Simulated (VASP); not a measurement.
**Ba: single point with LDA**

Ba:

```xyz
1
Lattice="-2.3817 2.3817 2.3817 2.3817 -2.3817 2.3817 2.3817 2.3817 -2.3817" Properties=species:S:1:pos:R:3 pbc="T T T"
Ba    0.0000    0.0000    0.0000
```

```yaml
Program: VASP 6.6.1
Task: single point
Functional: LDA
Potentials_or_basis: VASP PAW LDA potentials, release 64 (Ba_sv)
Cutoff: 500 eV
k_mesh: 12 × 12 × 12
Occupations: fermi-dirac, width 0.15 eV
Spin: no spin polarisation
```

```json
{
 "Pressure": "0.1 GPa",
 "Band gap on the k mesh": "zero (bands 5 and 6 overlap by 1.45 eV)"
}
```

Levels at points of the mesh, in eV from the Fermi level:
```tsv
k point	band 3	band 4	band 5	band 6	band 7	band 8
(0.00, 0.00, 0.00)	-13.45	-13.45	-2.84	1.90	1.90	1.90
(0.50, 0.00, 0.00)	-13.69	-13.46	-1.05	0.57	1.83	3.58
(0.50, 0.50, 0.50)	-13.97	-13.97	-0.80	-0.80	5.14	5.14
```

Wall time 24 s on 1 thread of Intel Xeon 8481C (shared host), peak memory 0.17 GiB.

Caveat: spin-orbit coupling is left out, which moves the levels of the heavy elements.
